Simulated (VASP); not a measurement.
Crystal: Co3Ir.

```
Co Ir
1.0
     2.60879    0.00000    0.00000
    -1.30439    2.25928    0.00000
     0.00000    0.00000    8.12681
Co Ir
3 1
Direct
  0.00000 0.00000 0.00000
  0.66667 0.33333 0.76162
  0.66667 0.33333 0.23838
  0.00000 0.00000 0.50000
```

Base run:

- Program: VASP 6.6.1
- Functional: PBEsol
- Potentials or basis: VASP PAW PBE potentials, release 64 (Co, Ir)
- Cutoff: 600 eV
- k mesh: 14 × 14 × 4
- Occupations: gaussian, width 0.05 eV
- Spin: collinear spin, ferrimagnetic start
- Starting moments: [1.5, -1.5, -1.5, 0.0] μB

Its results: pressure -11.9 GPa; net moment -1.17 μB per cell; site moments Co +1.21, -1.12 (each value once); Ir -0.16 μB; largest force 0.312 eV/Å.

Problem. The run is repeated on the same cell with these changes: spin from collinear spin, ferrimagnetic start to collinear spin, ferromagnetic start; moments at the start from [1.5, -1.5, -1.5, 0.0] to [0.5, 0.5, 0.5, 0.0]. What comes out?

Solution. Pressure -7.6 GPa; net moment 5.16 μB per cell; site moments Co +1.69, +1.66 (each value once); Ir +0.20 μB; largest force 0.035 eV/Å.

Caveats: the cell stands under tension; the PAW data sets were made with another functional, which shifts forces and pressure a little.

Timing: of two timed runs behind this (PBEsol single point; inputs of 4 atoms), the shorter took 7.5 min of wall time and the longer 8 min, on one MPI rank of virtual AMD Turin. Launch command: `mpirun -np 1 vasp_std > vasp.out`. The hosts were shared with other jobs, which can slow a run.
